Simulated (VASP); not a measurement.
Input of a VASP 6.6.1 run:

Contents of INCAR:

```
ALGO     = Normal         # electronic algorithm
EDIFF    = 1E-6           # SCF threshold, eV
EDIFFG   = -0.04          # ionic threshold
ENCUT    = 600            # plane-wave cutoff, eV
GGA      = PE             # functional
IBRION   = 2              # ionic algorithm
ISIF     = 3              # what is computed and relaxed
ISMEAR   = 0              # smearing method
LASPH    = True           # aspherical terms in the spheres
LCHARG   = False          # write CHGCAR
LREAL    = False          # projectors in reciprocal space
LWAVE    = False          # write WAVECAR
NELM     = 100            # most SCF steps
NSW      = 90             # ionic steps
PREC     = Accurate       # precision mode
SIGMA    = 0.1            # smearing width, eV
```

Contents of KPOINTS:

```
k-points
0
Gamma
  4 4 4
```

POSCAR

```
PbO2
1.0
   -3.2389800400      3.2389800400      4.5806095000
    3.2389800400     -3.2389800400      4.5806095000
    3.2389800400      3.2389800400     -4.5806095000
Pb O
3 6
Direct
    0.0000000000      0.0000000000      0.0000000000
    0.2500000000      0.7500000000      0.5000000000
    0.7500000000      0.2500000000      0.5000000000
    0.5352443100      0.9647556900      0.0000000000
    0.4647556900      0.4647556900      0.4295113800
    0.5000000000      0.0000000000      0.5000000000
    0.9647556900      0.5352443100      0.0000000000
    0.0352443100      0.0352443100      0.5704886200
    0.0000000000      0.5000000000      0.5000000000
```

Potentials or basis: VASP PAW PBE potentials, release 64 (Pb_d, O).

Run with:

```bash
$ cat potpaw_PBE.64/Pb_d/POTCAR potpaw_PBE.64/O/POTCAR > POTCAR
$ mpirun -np 1 vasp_std > vasp.out
```

Question: What does it give for the relaxed volume?

Answer: 16.41 Å³/atom.

Question: Predict the space group after relaxing (to 0.1 Å).

Answer: I-42m (No. 121).

Final structure:
```cif
data_structure
_symmetry_space_group_name_H-M 'P 1'
_symmetry_Int_Tables_number 1
_cell_length_a 5.9470
_cell_length_b 5.9470
_cell_length_c 5.9470
_cell_angle_alpha 120.439
_cell_angle_beta 120.439
_cell_angle_gamma 89.241
_cell_volume 147.73
loop_
_atom_site_label
_atom_site_type_symbol
_atom_site_fract_x
_atom_site_fract_y
_atom_site_fract_z
_atom_site_occupancy
Pb1 Pb 0.00000 0.00000 0.00000 1
Pb2 Pb 0.25000 0.75000 0.50000 1
Pb3 Pb 0.75000 0.25000 0.50000 1
O1 O 0.63632 0.96505 0.00000 1
O2 O 0.36368 0.36368 0.32873 1
O3 O 0.50000 0.00000 0.50000 1
O4 O 0.96505 0.63632 0.00000 1
O5 O 0.03495 0.03495 0.67127 1
O6 O 0.00000 0.50000 0.50000 1
```

Caveat: the volume moved by over 15 % at a fixed basis, so the end points are rough.

Time and hardware: the PBE cell relaxation behind this (9 atoms in its input) took 50 min (wall time) on one MPI rank of Intel Xeon Platinum 8488C (Sapphire Rapids). The host was shared, so the time is rough.
